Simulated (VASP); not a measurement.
Zr, 2 atoms in the cell. It takes space group Fd-3m (No. 227, cubic). The conventional cell has a = 6.191 Å, b = 6.191 Å, c = 6.191 Å, α = 90.00°, β = 90.00°, γ = 90.00°. Within 3.5 Å of Zr (site symmetry -43m) lie 4 Zr at 2.68 Å. This isn't the form of Zr at room conditions, which is hcp.

| Property | Result |
| --- | --- |
| Program | VASP 6.6.1 |
| Task | single point |
| Functional | r2SCAN |
| Potentials or basis | VASP PAW PBE potentials, release 64 (Zr_sv) |
| Cutoff | 550 eV |
| k mesh | 5 × 5 × 5 |
| Occupations | fermi-dirac, width 0.1 eV |
| Spin | no spin polarisation |
| Dipole correction | no |
| Further INCAR settings | ALGO = Normal; EDIFF = 1e-06; NBANDS = 19 |

Potentials or basis: VASP PAW PBE potentials, release 64 (Zr_sv).

Launch:

```sh
$ cat potpaw_PBE.64/Zr_sv/POTCAR > POTCAR
$ cp INCAR.step1 INCAR
$ mpirun -np 1 vasp_std > vasp.out
$ cp INCAR.step2 INCAR
$ mpirun -np 1 vasp_std > vasp.out
```

Hardware: 1 thread of Intel Xeon 8481C (shared host).

Question: How long does it take, and how much memory?

Answer: Run time: 91 s on 1 thread of Intel Xeon 8481C, on a shared host, peak memory 0.21 GiB. Counts: k points 10.
